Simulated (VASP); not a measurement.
# Hg2TeSe in VASP: further runs

The runs below take Hg2TeSe through single point, with PBE.

All numbers are computed with VASP 6.6.1; they aren't measurements. Logs are shortened: lines on timing, memory, paths and dates and some standing lists are left out, and cuts for length are marked.

## (1) The cell of the first run

The cell holds a slab with vacuum, 8 atoms: a = 4.521 Å, b = 4.521 Å, c = 26.899 Å, α = 90.00°, β = 90.00°, γ = 120.00°.

## (2) Single point, PBE

INCAR

```
ALGO     = Normal         # electronic algorithm
DIPOL    = 0.5 0.5 0.502
EDIFF    = 1E-6           # SCF threshold, eV
ENCUT    = 400            # plane-wave cutoff, eV
GGA      = PE             # functional
GGA_COMPAT= F            
IDIPOL   = 3            
ISIF     = 2              # what is computed and relaxed
ISMEAR   = -1             # smearing method
LASPH    = T              # aspherical terms in the spheres
LCHARG   = F              # write CHGCAR
LDIPOL   = T            
LREAL    = F              # projectors in reciprocal space
LWAVE    = F              # write WAVECAR
NBANDS   = 46             # bands
NELM     = 120            # most SCF steps
NELMDL   = -8           
PREC     = Accurate       # precision mode
SIGMA    = 0.05           # smearing width, eV
```

KPOINTS

```
k-points
0
Gamma
  7 7 1
```

POSCAR

```
Hg2TeSe
1.0
    4.5211656515      0.0000000000      0.0000000000
   -2.2605828258      3.9154443090      0.0000000000
    0.0000000000      0.0000000000     26.8992444939
Te Hg Se
2 4 2
Direct
    0.3333333333      0.6666666667      0.2788182397
    0.0000000000      0.0000000000      0.5528227701
    0.6666666667      0.3333333333      0.3172368506
    0.0000000000      0.0000000000      0.4471772299
    0.3333333333      0.6666666667      0.5912413810
    0.6666666666      0.3333333333      0.7211817603
    0.6666666667      0.3333333333      0.4166841617
    0.3333333333      0.6666666667      0.6906886921
```

Potentials or basis: VASP PAW PBE potentials, release 64 (Te, Hg, Se).

Run with:

```sh
$ cat potpaw_PBE.64/Te/POTCAR potpaw_PBE.64/Hg/POTCAR potpaw_PBE.64/Se/POTCAR > POTCAR
$ mpirun -np 1 vasp_std > vasp.out
```

OUTCAR:

```text
EDIFF = 1E-6
   ENCUT = 400
   GGA = PE
   ISIF = 2
   ISMEAR = -1
   LASPH = T
   LREAL = F
   NELM = 120
   NELMDL = -8
   PREC = Accurate

 ion  position               nearest neighbor table
   1  0.333  0.667  0.279-   3 2.81   3 2.81   3 2.81
   2  0.000  0.000  0.553-   5 2.81   5 2.81   5 2.81   4 2.84
   3  0.667  0.333  0.317-   7 2.68   1 2.81   1 2.81   1 2.81
   4  0.000  0.000  0.447-   7 2.74   7 2.74   7 2.74   2 2.84
   5  0.333  0.667  0.591-   8 2.68   2 2.81   2 2.81   2 2.81
   6  0.667  0.333  0.721-   8 2.74   8 2.74   8 2.74
   7  0.667  0.333  0.417-   3 2.68   4 2.74   4 2.74   4 2.74
   8  0.333  0.667  0.691-   5 2.68   6 2.74   6 2.74   6 2.74

  LATTYP: Found a hexagonal cell.
 ALAT       =     4.5211656515
 C/A-ratio  =     5.9496259521

  Lattice vectors:

 A1 = (   4.5211656515,   0.0000000000,   0.0000000000)
 A2 = (  -2.2605828258,   3.9154443090,   0.0000000000)
 A3 = (   0.0000000000,   0.0000000000,  26.8992444939)

Analysis of symmetry for initial positions (statically):
=====================================================================
 Subroutine PRICEL returns:
 Original cell was already a primitive cell.

 Routine SETGRP: Setting up the symmetry group for a
 hexagonal supercell.

 Subroutine GETGRP returns: Found  6 space group operations
 (whereof  6 operations were pure point group operations)
 out of a pool of 24 trial point group operations.

The static configuration has the point symmetry C_3v.

Analysis of symmetry for dynamics (positions and initial velocities):
=====================================================================
 Subroutine PRICEL returns:
 Original cell was already a primitive cell.

 Routine SETGRP: Setting up the symmetry group for a
 hexagonal supercell.

 Subroutine GETGRP returns: Found  6 space group operations
 (whereof  6 operations were pure point group operations)
 out of a pool of 24 trial point group operations.

The dynamic configuration has the point symmetry C_3v.

 Subroutine INISYM returns: Found  6 space group operations
 (whereof  6 operations are pure point group operations),
 and found     1 'primitive' translations

----------------------------------------------------------------------------------------

                                     Primitive cell

  volume of cell :     476.1804

  direct lattice vectors                    reciprocal lattice vectors
     4.521165651  0.000000000  0.000000000     0.221181898  0.127699428  0.000000000
    -2.260582826  3.915444309  0.000000000     0.000000000  0.255398857  0.000000000
     0.000000000  0.000000000 26.899244494     0.000000000  0.000000000  0.037175765

  length of vectors
     4.521165651  4.521165652 26.899244494     0.255398857  0.255398857  0.037175765

  position of ions in fractional coordinates (direct lattice)
     0.333333333  0.666666667  0.278818240
     0.000000000  0.000000000  0.552822770
     0.666666667  0.333333333  0.317236851
     0.000000000  0.000000000  0.447177230
     0.333333333  0.666666667  0.591241381
     0.666666667  0.333333333  0.721181760
     0.666666667  0.333333333  0.416684162
     0.333333333  0.666666667  0.690688692

  ion indices of the primitive-cell ions
   primitive index   ion index
                 1           1
                 2           2
                 3           3
                 4           4
                 5           5
                 6           6
                 7           7
                 8           8

----------------------------------------------------------------------------------------

 KPOINTS: k-points

Automatic generation of k-mesh.
 Grid dimensions read from file:
 generate k-points for:    7    7    1

 Generating k-lattice:

  Cartesian coordinates                     Fractional coordinates (reciprocal lattice)
     0.031597414  0.018242775  0.000000000     0.142857143  0.000000000  0.000000000
     0.000000000  0.036485551  0.000000000     0.000000000  0.142857143  0.000000000
     0.000000000  0.000000000  0.037175765     0.000000000  0.000000000  1.000000000

  Length of vectors
     0.036485551  0.036485551  0.037175765

  Shift w.r.t. Gamma in fractional coordinates (k-lattice)
     0.000000000  0.000000000  0.000000000

 Subroutine IBZKPT returns following result:
 ===========================================

 Found      8 irreducible k-points:

 Following reciprocal coordinates:
            Coordinates               Weight
  0.000000  0.000000  0.000000      1.000000
  0.142857  0.000000  0.000000      6.000000
  0.285714  0.000000  0.000000      6.000000
  0.428571  0.000000  0.000000      6.000000
  0.142857  0.142857  0.000000      6.000000
  0.285714  0.142857  0.000000     12.000000
  0.428571  0.142857  0.000000      6.000000
  0.285714  0.285714  0.000000      6.000000
   k-points           NKPTS =      8   k-points in BZ     NKDIM =      8   number of bands    NBANDS=     46
   number of dos      NEDOS =    301   number of ions     NIONS =      8
   total plane-waves  NPLWV = 162000
   dimension x,y,z NGX =    30 NGY =   30 NGZ =  180
   dimension x,y,z NGXF=    60 NGYF=   60 NGZF=  360
   ions per type =               2   4   2
   NGX,Y,Z   is equivalent  to a cutoff of  11.03, 11.03, 11.12 a.u.
   NGXF,Y,Z  is equivalent  to a cutoff of  22.06, 22.06, 22.25 a.u.
 SYSTEM =  unknown system
   PREC   = accura    normal or accurate (medium, high low for compatibility)
   ISTART =      0    job   : 0-new  1-cont  2-samecut
   ICHARG =      2    charge: 1-file 2-atom 10-const
   ISPIN  =      1    spin polarized calculation?
   LNONCOLLINEAR =      F non collinear calculations
   LSORBIT =      F    spin-orbit coupling
   LASPH  =      T    aspherical Exc in radial PAW
   ENCUT  =  400.0 eV  29.40 Ry    5.42 a.u.   7.37  7.37 43.87*2*pi/ulx,y,z
   NELM   =    120;   NELMIN=  2; NELMDL= -8     # of ELM steps
   EDIFF  = 0.1E-05   stopping-criterion for ELM
   LREAL  =      F    real-space projection
   EDIFFG = 0.1E-04   stopping-criterion for IOM
   NSW    =      0    number of steps for IOM
   IBRION =     -1    ionic relax: 0-MD 1-quasi-New 2-CG
   NFREE  =      0    steps in history (QN), initial steepest desc. (CG)
   ISIF   =      2    stress and relaxation
   ISYM   =      2    0-nonsym 1-usesym 2-fastsym
   POTIM  = 0.5000    time-step for ionic-motion
   TEBEG  =    0.0;   TEEND  =   0.0 temperature during run
   PSTRESS=    0.0 pullay stress
   NELECT =      72.0000    total number of electrons
   NUPDOWN=      -1.0000    fix difference up-down
   EMIN   =  10.00;   EMAX   =-10.00  energy-range for DOS
   EFERMI =   0.00;   METHOD = LEGACY
   ISMEAR =    -1;   SIGMA  =   0.05  broadening in eV -4-tet -1-fermi 0-gaus
   EFERMI_NEDOS =   21; number of points for ismear=-14 and -15
   IALGO  =     38    algorithm
   IMIX   =      4    mixing-type and parameters
     AMIX     =   0.40;   BMIX     =  1.00
     AMIX_MAG =   1.60;   BMIX_MAG =  1.00
  volume/ion in A,a.u.               =      59.52       401.68
  Fermi-wavevector in a.u.,A,eV,Ry     =   0.872158  1.648140 10.349401  0.760659
  Thomas-Fermi vector in A             =   1.991368
   LORBIT       =      0    0 simple, 1 ext, 2 COOP (PROOUT), +10 PAW based schemes
   GGA     = PE    functional components
   LHFCALC =     F    Hartree Fock is set to
   AEXX    =    0.0000 exact exchange contribution
   IVDW    =     0    specifies the selected vdW correction
   LEPSILON=     F    determine dielectric tensor
   LRPA    =     F    only Hartree local field effects (RPA)
 non-spin polarized calculation
  energy-cutoff  :      400.00
  volume of cell :      476.18
 maximum number of plane-waves:      8745
 NGX is ok and might be reduce to    30
   NGX = 15   NGY = 15   NGZ = 87

 dipolmoment           0.000000      0.000000      0.048350 electrons x Angstroem

 number of electron      71.9999987 magnetization

 dipolmoment           0.000000      0.000000     -0.207059 electrons x Angstroem

 Free energy of the ion-electron system (eV)
  ---------------------------------------------------
  ext. energy  EPLUGINS =         0.00000000
  ---------------------------------------------------
  free energy    TOTEN  =       -14.44087319 eV

  energy without entropy =      -14.42153511  energy(sigma->0) =      -14.43120415

 E-fermi :  -0.9308     XC(G=0):  -5.1934

 val. band max:       -1.0141901457   @ k =   0.1429   0.0000   0.0000
 cond. band min:      -0.8543887614   @ k =   0.2857   0.0000   0.0000
 fundamental gap:      0.1598013842
 Fermi energy:        -0.9307536762

 k-point     1 :       0.0000    0.0000    0.0000
  band No.  band energies     occupation
      1     -14.5799      2.00000
      2     -13.8156      2.00000
      3     -12.6289      2.00000
      4     -11.6622      2.00000
      5      -8.4187      2.00000
      6      -8.4187      2.00000
[... 38 lines left out ...]
     45       3.6981      0.00000
     46       4.0934      0.00000

 k-point     2 :       0.1429    0.0000    0.0000
  band No.  band energies     occupation
      1     -14.5370      2.00000
      2     -13.7705      2.00000
      3     -12.5592      2.00000
      4     -11.5864      2.00000
      5      -8.3937      2.00000
      6      -8.3831      2.00000
[... 38 lines left out ...]
     45       3.7728      0.00000
     46       3.9903      0.00000

 k-point     3 :       0.2857    0.0000    0.0000
  band No.  band energies     occupation
      1     -14.4386      2.00000
      2     -13.6669      2.00000
      3     -12.3956      2.00000
      4     -11.4086      2.00000
      5      -8.3328      2.00000
      6      -8.3083      2.00000
[... 234 lines left out ...]
     45       4.2153      0.00000
     46       4.4924      0.00000

 k-point     8 :       0.2857    0.2857    0.0000
  band No.  band energies     occupation
      1     -14.3256      2.00000
      2     -13.5482      2.00000
      3     -12.2027      2.00000
      4     -11.1995      2.00000
      5      -8.2362      2.00000
      6      -8.2085      2.00000
[... 38 lines left out ...]
     45       4.0816      0.00000
     46       4.2047      0.00000

------------------------ aborting loop because EDIFF is reached ----------------------------------------

 vacuum level on the upper side and lower side of the slab       (xc-potential included)        -1.235         0.829

  FORCE on cell =-STRESS in cart. coord.  units (eV):
  Direction    XX          YY          ZZ          XY          YZ          ZX
  --------------------------------------------------------------------------------------
  -------------------------------------------------------------------------------------
  Total        1.0883156      1.0883156      3.1990952     -0.0000000      0.0000000     -0.0000000
  in kB        3.6617939      3.6617939     10.7638143     -0.0000000      0.0000000     -0.0000000
  external PRESSURE =       6.0291340 kB  Pullay stress =       0.0000000 kB

 VOLUME and BASIS-vectors are now :
 -----------------------------------------------------------------------------
  energy-cutoff  :      400.00
  volume of cell :      476.18
      direct lattice vectors                 reciprocal lattice vectors
     4.521165651  0.000000000  0.000000000     0.221181898  0.127699428  0.000000000
    -2.260582826  3.915444309  0.000000000     0.000000000  0.255398857  0.000000000
     0.000000000  0.000000000 26.899244494     0.000000000  0.000000000  0.037175765

 POSITION                                       TOTAL-FORCE (eV/Angst)
 -----------------------------------------------------------------------------------
     -0.00000      2.61030      7.50000        -0.000000      0.000000     -0.209335
      0.00000      0.00000     14.87051        -0.000000     -0.000000      0.240209
      2.26058      1.30515      8.53343         0.000000     -0.000000     -0.265698
      0.00000      0.00000     12.02873        -0.000000     -0.000000     -0.323727
     -0.00000      2.61030     15.90395        -0.000000     -0.000000     -0.269160
      2.26058      1.30515     19.39924        -0.000000     -0.000000     -0.565844
      2.26058      1.30515     11.20849         0.000000     -0.000000      0.433070
     -0.00000      2.61030     18.57900        -0.000000     -0.000000      0.960485
 -----------------------------------------------------------------------------------
    total drift:                               -0.000001      0.000000      0.000110

  FREE ENERGIE OF THE ION-ELECTRON SYSTEM (eV)
  ---------------------------------------------------
  free  energy   TOTEN  =       -14.4408731948 eV

  energy  without entropy=      -14.4215351104  energy(sigma->0) =      -14.43120415

 vacuum level on the upper side and lower side of the slab         2.491         4.598
```

Wall time 6.4 min (1 thread of Intel Xeon 6975P-C, shared host); peak memory 0.47 GiB.

What came out:

```yaml
Free_energy: -14.4409 eV
Largest_force: 0.960 eV/Å
Band_gap_on_the_k_mesh: zero (band 36 reaches -0.65 eV, above the bottom of band 37 at -0.85 eV)
```

Forces in eV/Å, atoms in the order of the input:
```
Te   0.000  0.000 -0.209
Te   0.000  0.000  0.240
Hg   0.000  0.000 -0.266
Hg   0.000  0.000 -0.324
Hg   0.000  0.000 -0.269
Hg   0.000  0.000 -0.566
Se   0.000  0.000  0.433
Se   0.000  0.000  0.960
```

Caveat: spin-orbit coupling is left out, which moves the levels of the heavy elements.

(Continued in part 2 of 2.)
